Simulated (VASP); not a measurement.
Runs of VASP 6.6.1 on Sr2TeS. It takes space group P4/mmm (No. 123, tetragonal). The conventional cell has a = 4.533 Å, b = 4.533 Å, c = 6.414 Å, α = 90.00°, β = 90.00°, γ = 90.00°. Within 4.2 Å of S (site symmetry 4/mmm) lie 6 Sr at 3.21 Å. Sr (site symmetry 4/mmm) has 4 Te at 3.21 Å and 2 S at 3.21 Å within 4.2 Å. Within 4.2 Å of Sr (site symmetry 4/mmm) lie 4 S at 3.21 Å and 2 Te at 3.21 Å. Within 4.2 Å of Te (site symmetry 4/mmm) lie 6 Sr at 3.21 Å. 

| level | cutoff (eV) | smearing | gap on the mesh (eV) | pressure (GPa) |
| --- | --- | --- | --- | --- |
| PBE | 500 | gaussian 0.01 eV | 1.94 | 0.4 |
| PBE+D3(BJ) | 500 | gaussian 0.01 eV | 1.94 | -1.2 |
| r2SCAN | 550 | gaussian 0.01 eV | 2.35 | (a) |
| PBE | 500 | gaussian 0.5 eV | 1.94 | 0.4 |

Alike in all rows: task single point; potentials or basis VASP PAW PBE potentials, release 64 (S, Sr_sv, Te); no spin polarisation; cell as given; k mesh 4 × 4 × 4.

Task: Fill in the values left out.

Result: (a) 0.1.

Caveats: spin-orbit coupling is left out, which moves the levels of the heavy elements; the PAW data sets were made with another functional, which shifts forces and pressure a little (at least some runs); so wide a smearing shifts energies and pressures (at least some runs).

A k mesh can miss the band edges, and the runs leave out spin-orbit coupling on Sr, Te.

Wall time of the runs with 4 atoms in the input: PBE+D3(BJ) single point, 27 s; PBE single point (2 runs), 33 to 67 s each; r2SCAN single point, 3.1 min. They ran on one MPI rank of Intel Xeon 8481C. Launch command: `mpirun -np 1 vasp_std > vasp.out`. Each time covers all that its run computed. The hosts were shared, so the times are rough.
